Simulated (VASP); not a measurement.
Here is a VASP 6.6.1 calculation.

The input INCAR:

```
SYSTEM = Al4Si
PREC     = Accurate       ! precision mode
ENCUT    = 520            ! plane-wave cutoff, eV
EDIFF    = 1E-6           ! SCF threshold, eV
ISMEAR   = -1             ! smearing method
SIGMA    = 0.08           ! smearing width, eV
LREAL    = .FALSE.        ! projectors in reciprocal space
LASPH    = .TRUE.         ! aspherical terms in the spheres
NELM     = 100            ! most SCF steps
ALGO     = Normal         ! electronic algorithm
ISIF     = 2              ! what is computed and relaxed
LWAVE    = .FALSE.        ! write WAVECAR
LCHARG   = .FALSE.        ! write CHGCAR
LDIPOL   = .TRUE.       
IDIPOL   = 3            
DIPOL    = 0.5 0.5 0.500
NBANDS   = 16             ! bands
```

KPOINTS

```
Automatic mesh
0
G
  14 10 1
  0 0 0
```

File POSCAR:

```
Al4Si
1.0
    2.8165331402      0.0000000000      0.0000000000
    0.0000000000      3.9831793658      0.0000000000
    0.0000000000      0.0000000000     21.6331000000
Si Al
1 4
Direct
    0.0000000000      0.0000000000      0.3733999872
    0.5000000000      0.5000000000      0.4349024041
    0.0000000000      0.0000000000      0.5000000000
    0.5000000000      0.5000000000      0.5650975959
    0.0000000000      0.0000000000      0.6266000129
```

Potentials or basis: VASP PAW LDA potentials, release 64 (Si, Al).

Run with:

```console
$ cat potpaw_LDA.64/Si/POTCAR potpaw_LDA.64/Al/POTCAR > POTCAR
$ mpirun -np 1 vasp_std > vasp.out
```

Q: What does it give for the largest force?

A: 0.800 eV/Å.

Q: What does it give for the band gap on the k mesh?

A: Zero (bands 8 and 9 overlap by 2.14 eV).

Forces in eV/Å, atoms in the order of the input:
```
Si   0.000  0.000  0.800
Al   0.000  0.000 -0.569
Al   0.000  0.000 -0.181
Al   0.000  0.000 -0.049
Al   0.000  0.000 -0.002
```

The LDA single point behind this (5 atoms in its input) took 2.3 min of wall time on one MPI rank of AMD EPYC 9R45 (Zen 5). The host was shared with other jobs.
